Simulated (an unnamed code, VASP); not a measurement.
**SiGe4W in VASP and in the unnamed code**

```
Si Ge W
1.0
     4.77570    0.00000    0.00000
    -2.38785    4.13588    0.00000
     0.00000    0.00000    5.17083
Si Ge W
1 4 1
Direct
  0.00000 0.00000 0.00000
  0.33333 0.66667 0.74375
  0.33333 0.66667 0.25625
  0.66667 0.33333 0.74375
  0.66667 0.33333 0.25625
  0.00000 0.00000 0.50000
```

Change from the starting cell: species swapped into the TiNbB4 type (P6/mmm, No. 191).

Alike in both runs: functional PBE; k mesh 12 × 12 × 8; occupations gaussian, width 0.1 eV; no spin polarisation.

The unnamed code relaxed the structure, and its values are those at the end. VASP's run is a single point on that final structure, the one shown.

```csv
,VASP,unnamed code
version,VASP 6.6.1,unnamed code
potentials or method,"VASP PAW PBE potentials, release 64 (Si, Ge_d, W_sv)","scalar-relativistic, plane waves, PAW"
plane-wave cutoff (eV),520,420
valence electrons in the cell,74,74
```

```csv
,VASP,unnamed code,unnamed code less VASP
gap on the k mesh at the Fermi level (eV),none,none,-
pressure (GPa),0.1,0.0,-0.06
```

A gap of «none» marks a metal or a gap that the smearing closes. The functional is the same, so the differences come from potentials, cutoffs and numerics.

Spin-orbit coupling is off throughout.

Time and hardware:

|  | VASP | unnamed code |
| --- | --- | --- |
| wall time | not given | 70 s |
| run on | 1 core | 1 thread |
| processor | Intel Xeon 8259CL | Intel Xeon Gold 6455B (Sapphire Rapids) |
| launch command | `mpirun -np 1 vasp_std > vasp.out` | `dft run input.yaml --threads 1 --pin off --max-ram 2560MiB --backend cpu --events-out ev --progress --plain --runs-dir out` |

Each time is that of a single run on a shared host, so it is rough. The unnamed code's time covers its whole relaxation, of 5 steps. The unnamed code was a development build.
